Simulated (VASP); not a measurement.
# Na3AlO3 (P6mm) in VASP: a series of runs

Na3AlO3 is run at these levels: PBE; tasks: relaxation of cell and atoms, single point.

All numbers are computed with VASP 6.6.1; they aren't measurements. Logs are shortened: lines on timing, memory, paths and dates and some standing lists are left out, and cuts for length are marked.

### Step 1. The cell of the first run

The structure is hexagonal, space group P6mm (No. 183). Conventional cell: a = 4.467 Å, b = 4.467 Å, c = 6.868 Å, α = 90.00°, β = 90.00°, γ = 120.00°. Within 3.4 Å of Na (site symmetry 3m) lie 3 Na at 2.58 Å and 3 Al at 2.71 Å and 3 O at 3.06 Å. Na (site symmetry 6mm) has 6 O at 2.41 Å and 1 Al at 2.86 Å within 3.2 Å. Within 3.6 Å of Al (site symmetry 6mm) lie 7 Na at 2.71 to 2.86 Å and 6 O at 2.97 Å. Within 3.1 Å of O (site symmetry 2mm) lie 4 O at 2.23 Å and 4 Na at 2.41 to 3.06 Å and 2 Al at 2.97 Å.

The cell was generated, and may not be a known phase.

### Step 2. Relaxation of cell and atoms, PBE

Input file INCAR:

```
PREC     = Accurate       # precision mode
ENCUT    = 600            # plane-wave cutoff, eV
EDIFF    = 1E-7           # SCF threshold, eV
ISMEAR   = 0              # smearing method
SIGMA    = 0.15           # smearing width, eV
LREAL    = F              # projectors in reciprocal space
LASPH    = T              # aspherical terms in the spheres
NELM     = 120            # most SCF steps
ALGO     = Normal         # electronic algorithm
ISIF     = 3              # what is computed and relaxed
LWAVE    = F              # write WAVECAR
LCHARG   = F              # write CHGCAR
GGA      = PE             # functional
IBRION   = 2              # ionic algorithm
NSW      = 36             # ionic steps
EDIFFG   = -0.08          # ionic threshold
GGA_COMPAT= F            
NELMIN   = 4
```

Input file KPOINTS:

```
regular mesh
0
Gamma
  3 3 2
```

Input file POSCAR:

```
Na3AlO3
1.0
    4.4666310300      0.0000000000      0.0000000000
   -2.2333155100      3.8682159400      0.0000000000
    0.0000000000      0.0000000000      6.8679894900
Na Al O
3 1 3
Direct
    0.3333333300      0.6666666700      0.2671472100
    0.6666666700      0.3333333300      0.2671472100
    0.0000000000      0.0000000000      0.8026193200
    0.0000000000      0.0000000000      0.3862507500
    0.5000000000      0.0000000000      0.6713577200
    0.0000000000      0.5000000000      0.6713577200
    0.5000000000      0.5000000000      0.6713577200
```

Potentials or basis: VASP PAW PBE potentials, release 64 (Na_pv, Al, O).

Launch:

```
$ cat potpaw_PBE.64/Na_pv/POTCAR potpaw_PBE.64/Al/POTCAR potpaw_PBE.64/O/POTCAR > POTCAR
$ mpirun -np 1 vasp_std > vasp.out
```

OUTCAR:

```text
PREC = Accurate
   ENCUT = 600
   EDIFF = 1E-7
   ISMEAR = 0
   LREAL = F
   LASPH = T
   NELM = 120
   ISIF = 3
   GGA = PE
   IBRION = 2
   NSW = 36
   EDIFFG = -0.08
   NELMIN = 4

 ion  position               nearest neighbor table
   1  0.333  0.667  0.267-   2 2.58   2 2.58   2 2.58   4 2.71   4 2.71   4 2.71
   2  0.667  0.333  0.267-   1 2.58   1 2.58   1 2.58   4 2.71   4 2.71   4 2.71
   3  0.000  0.000  0.803-   4 2.86
   4  0.000  0.000  0.386-   1 2.71   2 2.71   1 2.71   2 2.71   2 2.71   1 2.71   3 2.86
   5  0.500  0.000  0.671-
   6  0.000  0.500  0.671-
   7  0.500  0.500  0.671-

  LATTYP: Found a hexagonal cell.
 ALAT       =     4.4666310300
 C/A-ratio  =     1.5376218550

  Lattice vectors:

 A1 = (   4.4666310300,   0.0000000000,   0.0000000000)
 A2 = (  -2.2333155100,   3.8682159400,   0.0000000000)
 A3 = (   0.0000000000,   0.0000000000,   6.8679894900)

Analysis of symmetry for initial positions (statically):
=====================================================================
 Subroutine PRICEL returns:
 Original cell was already a primitive cell.

 Routine SETGRP: Setting up the symmetry group for a
 hexagonal supercell.

 Subroutine GETGRP returns: Found 12 space group operations
 (whereof 12 operations were pure point group operations)
 out of a pool of 24 trial point group operations.

The static configuration has the point symmetry C_6v.

Analysis of symmetry for dynamics (positions and initial velocities):
=====================================================================
 Subroutine PRICEL returns:
 Original cell was already a primitive cell.

 Routine SETGRP: Setting up the symmetry group for a
 hexagonal supercell.

 Subroutine GETGRP returns: Found 12 space group operations
 (whereof 12 operations were pure point group operations)
 out of a pool of 24 trial point group operations.

The dynamic configuration has the point symmetry C_6v.

 Subroutine INISYM returns: Found 12 space group operations
 (whereof 12 operations are pure point group operations),
 and found     1 'primitive' translations

----------------------------------------------------------------------------------------

                                     Primitive cell

  volume of cell :     118.6644

  direct lattice vectors                    reciprocal lattice vectors
     4.466631030  0.000000000  0.000000000     0.223882383  0.129258554  0.000000000
    -2.233315510  3.868215940  0.000000000     0.000000000  0.258517109  0.000000000
[... 81 lines left out ...]
   NFREE  =      1    steps in history (QN), initial steepest desc. (CG)
   ISIF   =      3    stress and relaxation
   ISYM   =      2    0-nonsym 1-usesym 2-fastsym
   POTIM  = 0.5000    time-step for ionic-motion
   TEBEG  =    0.0;   TEEND  =   0.0 temperature during run
   PSTRESS=    0.0 pullay stress
   NELECT =      42.0000    total number of electrons
   NUPDOWN=      -1.0000    fix difference up-down
   EMIN   =  10.00;   EMAX   =-10.00  energy-range for DOS
   EFERMI =   0.00;   METHOD = LEGACY
   ISMEAR =     0;   SIGMA  =   0.15  broadening in eV -4-tet -1-fermi 0-gaus
   EFERMI_NEDOS =   21; number of points for ismear=-14 and -15
   IALGO  =     38    algorithm
   IMIX   =      4    mixing-type and parameters
     AMIX     =   0.40;   BMIX     =  1.00
     AMIX_MAG =   1.60;   BMIX_MAG =  1.00
  volume/ion in A,a.u.               =      16.95       114.40
  Fermi-wavevector in a.u.,A,eV,Ry     =   1.158025  2.188349 18.245699  1.341021
  Thomas-Fermi vector in A             =   2.294631
   LORBIT       =      0    0 simple, 1 ext, 2 COOP (PROOUT), +10 PAW based schemes
   GGA     = PE    functional components
   LHFCALC =     F    Hartree Fock is set to
   AEXX    =    0.0000 exact exchange contribution
   IVDW    =     0    specifies the selected vdW correction
   LEPSILON=     F    determine dielectric tensor
   LRPA    =     F    only Hartree local field effects (RPA)
 conjugate gradient relaxation of ions
 non-spin polarized calculation
 Gauss-broadening in eV      SIGMA  =   0.15
  energy-cutoff  :      600.00
  volume of cell :      118.66
 maximum number of plane-waves:      3978
 NGX is ok and might be reduce to    36

--------------------------------------- Ionic step        1  -------------------------------------------

 number of electron      42.0000020 magnetization

 Free energy of the ion-electron system (eV)
  ---------------------------------------------------
  ext. energy  EPLUGINS =         0.00000000
  ---------------------------------------------------
  free energy    TOTEN  =       -18.44741914 eV

  energy without entropy =      -18.33611907  energy(sigma->0) =      -18.39176910

------------------------ aborting loop because EDIFF is reached ----------------------------------------

  FORCE on cell =-STRESS in cart. coord.  units (eV):
  Direction    XX          YY          ZZ          XY          YZ          ZX
  --------------------------------------------------------------------------------------
  -------------------------------------------------------------------------------------
  Total        7.6331286      7.6331286     -7.6353143      0.0000000      0.0000000     -0.0000000
  in kB      103.0606197    103.0606197   -103.0901310      0.0000001      0.0000000     -0.0000000
  external PRESSURE =      34.3437028 kB  Pullay stress =       0.0000000 kB
[... 104 lines left out ...]
  FREE ENERGIE OF THE ION-ELECTRON SYSTEM (eV)
  ---------------------------------------------------
  free  energy   TOTEN  =       -20.7452489019 eV

  energy  without entropy=      -20.7232290853  energy(sigma->0) =      -20.73423899

[... ionic steps 4 to 26 ...]

--------------------------------------- Ionic step       27  -------------------------------------------

 number of electron      42.0000022 magnetization

------------------------ aborting loop because EDIFF is reached ----------------------------------------
[... 77 lines left out ...]
--------------------------------------- Ionic step       29  -------------------------------------------

 number of electron      42.0000012 magnetization

 Free energy of the ion-electron system (eV)
  ---------------------------------------------------
  ext. energy  EPLUGINS =         0.00000000
  ---------------------------------------------------
  free energy    TOTEN  =       -23.99337290 eV

  energy without entropy =      -23.95037651  energy(sigma->0) =      -23.97187470

 E-fermi :   2.0536     XC(G=0):  -7.8859

 val. band max:        2.0464828644   @ k =   0.3333   0.3333   0.5000
 cond. band min:       2.0610747889   @ k =   0.3333   0.3333   0.0000
 fundamental gap:      0.0145919246
 Fermi energy:         2.0535512908

 k-point     1 :       0.0000    0.0000    0.0000
  band No.  band energies     occupation
      1     -23.4679      2.00000
      2     -23.4676      2.00000
      3     -23.4676      2.00000
      4     -22.9624      2.00000
      5     -22.9624      2.00000
      6     -22.7125      2.00000
[... 191 lines left out ...]
  FREE ENERGIE OF THE ION-ELECTRON SYSTEM (eV)
  ---------------------------------------------------
  free  energy   TOTEN  =       -23.9933729028 eV

  energy  without entropy=      -23.9503765059  energy(sigma->0) =      -23.97187470

 reached required accuracy - stopping structural energy minimisation
```

Run time: 11 min. Hardware: 1 thread of Intel Xeon (Emerald Rapids), shared host; peak memory 0.27 GiB.

What came out:

* Free energy: -23.9934 eV
* Relaxed volume: 19.12 Å³/atom
* Relaxed cell: a = 4.410 Å, b = 4.410 Å, c = 7.945 Å, α = 90.00°, β = 90.00°, γ = 120.00°
* Space group after relaxing (to 0.1 Å): P6mm (No. 183)
* Energy gained by relaxing: 792.3 meV/atom
* Ionic steps: 29
* Pressure after relaxing: -0.1 GPa
* Largest force after relaxing: 0.058 eV/Å
* Band gap on the k mesh: 0.01 eV

Forces on the atoms (eV/Å):
```
Na   0.000  0.000 -0.032
Na   0.000  0.000 -0.032
Na   0.000  0.000  0.001
Al   0.000  0.000 -0.058
O    0.000  0.000  0.040
O    0.000  0.000  0.040
O    0.000  0.000  0.040
```

Stress tensor (GPa, compression positive):
```
-0.07  0.00  0.00
 0.00 -0.07  0.00
 0.00  0.00 -0.26
```

Step by step:
```
step  energy change (eV)  largest force (eV/Å)  pressure (GPa)  volume (Å³)
   1              0.0000                3.0965            3.43       118.66
   2             -1.5270                2.4948           -2.07       124.56
   3             -2.2978                3.9003           -5.73       133.42
   4             -2.3786                2.3580           -5.24       130.82
   5             -3.4558                3.1214           -3.99       120.38
   6             -3.8017                3.9239           -0.49       111.33
   7             -4.3072                1.3046            2.58       105.82
   8             -4.3092                1.1148            2.93       105.41
   9             -4.5003                0.4561            0.22       108.29
  10             -4.5289                0.9139           -1.25       110.24
  11             -4.5860                0.8133           -1.18       109.52
  12             -4.7288                0.5264           -0.79       107.27
  13             -4.8565                0.3722            1.45       102.39
  14             -4.9586                0.4115            0.96       105.30
  15             -5.2185                0.3354            0.29       113.82
  16             -5.2228                1.1449            1.41       129.90
  17             -5.3375                0.5262            0.99       122.13
  18             -5.3333                0.6769            1.11       124.12
  19             -5.3981                0.6947            0.24       129.07
  20             -5.4091                0.7373           -0.25       132.31
  21             -5.4512                0.5379            0.02       131.88
  22             -5.5024                0.2943            0.76       130.77
  23             -5.5030                0.2876            0.86       130.63
  24             -5.5177                0.2454           -0.12       133.31
  25             -5.5183                0.2361           -0.35       133.97
  26             -5.5281                0.1942           -0.24       133.95
  27             -5.5357                0.1377            0.00       133.89
  28             -5.5434                0.0840           -0.07       133.85
  29             -5.5460                0.0577           -0.13       133.81
```

Final structure:
```xyz
7
Lattice="4.4099 0.0000 0.0000 -2.2050 3.8191 0.0000 0.0000 0.0000 7.9451" Properties=species:S:1:pos:R:3 pbc="T T T"
Na    0.0000    2.5461    2.4233
Na    2.2050    1.2730    2.4233
Na   -2.2050    3.8191    7.4823
Al    0.0000    0.0000    4.3516
O     2.2050    0.0000    4.3374
O    -1.1025    1.9096    4.3374
O     1.1025    1.9096    4.3374
```

Levels at points of the mesh, in eV from the valence-band top:
```tsv
k point	band 17	band 18	band 19	band 20	band 21	band 22	band 23	band 24	band 25
(0.00, 0.00, 0.00)	-3.05	-1.93	-1.93	-1.00	-0.41	0.71	0.93	0.93	4.69
(0.00, 0.00, 0.50)	-2.47	-1.93	-1.93	-1.85	-0.41	0.93	0.93	1.85	2.50
```

Caveat: the k points lie up to 0.55 Å⁻¹ apart in the final cell; the smearing spreads over this small gap; semilocal functionals underestimate gaps, and a narrow one can read as zero; a cell axis changed by over 15 % at a fixed basis, so the end point is rough; the relaxation stopped at a loose force limit of 0.08 eV/Å, so its end isn't a converged minimum. A k mesh can miss the band edges.

### Step 3. Single point, PBE

This run uses another cell than the first one, of 18.75 Å³/atom.

Input file INCAR:

```
SYSTEM = Na3AlO3
PREC = Accurate
ENCUT = 600
EDIFF = 1E-6
ISMEAR = 0
SIGMA = 0.15
LREAL = .FALSE.
LASPH = .TRUE.
NELM = 120
ALGO = Normal
ISIF = 2
LWAVE = .FALSE.
LCHARG = .FALSE.
GGA = PE
NBANDS = 30
GGA_COMPAT = .FALSE.
```

Input file KPOINTS:

```
regular mesh
0
G
  3 3 2
  0 0 0
```

Input file POSCAR:

```
Na3AlO3
1.0
    4.4097283354     -0.0000000028      0.0000000000
   -2.2048641653      3.8189367637      0.0000000000
    0.0000000000      0.0000000000      7.7922674749
Na Al O
3 1 3
Direct
    0.3333333333      0.6666666667      0.3026812235
    0.6666666667      0.3333333333      0.3026812235
    0.0000000000      0.0000000000      0.9389415507
    0.0000000000      0.0000000000      0.5455094595
    0.5000000000      0.0000000000      0.5491413976
    0.0000000000      0.5000000000      0.5491413976
    0.5000000000      0.5000000000      0.5491413976
```

Potentials or basis: VASP PAW PBE potentials, release 64 (Na_pv, Al, O).

Launch:

```
$ cat potpaw_PBE.64/Na_pv/POTCAR potpaw_PBE.64/Al/POTCAR potpaw_PBE.64/O/POTCAR > POTCAR
$ mpirun -np 1 vasp_std > vasp.out
```

Run time: 29 s. Hardware: 1 thread of Intel Xeon 8481C, shared host; peak memory 0.27 GiB.

Results (log left out):

```yaml
Free_energy: -24.0076 eV
Pressure: 0.0 GPa
Largest_force: 0.020 eV/Å
Band_gap_on_the_k_mesh: 0.04 eV
```

Forces on the atoms (eV/Å):
```
Na   0.000  0.000 -0.020
Na   0.000  0.000 -0.020
Na   0.000  0.000 -0.003
Al   0.000  0.000  0.017
O    0.000  0.000  0.008
O    0.000  0.000  0.008
O    0.000  0.000  0.008
```

Stress tensor (GPa, compression positive):
```
-0.05  0.00  0.00
 0.00 -0.05  0.00
 0.00  0.00  0.16
```

Levels at points of the mesh, in eV from the valence-band top:
```
           k point  band 18  band 19  band 20  band 21  band 22  band 23  band 24  band 25
(0.00, 0.00, 0.00)    -1.89    -1.89    -0.91    -0.37     0.88     0.96     0.96     4.89
(0.00, 0.00, 0.50)    -1.89    -1.89    -1.77    -0.37     0.96     0.96     2.06     2.65
```

Caveat: the k points lie up to 0.55 Å⁻¹ apart; semilocal functionals underestimate gaps, and a narrow one can read as zero. A k mesh can miss the band edges.
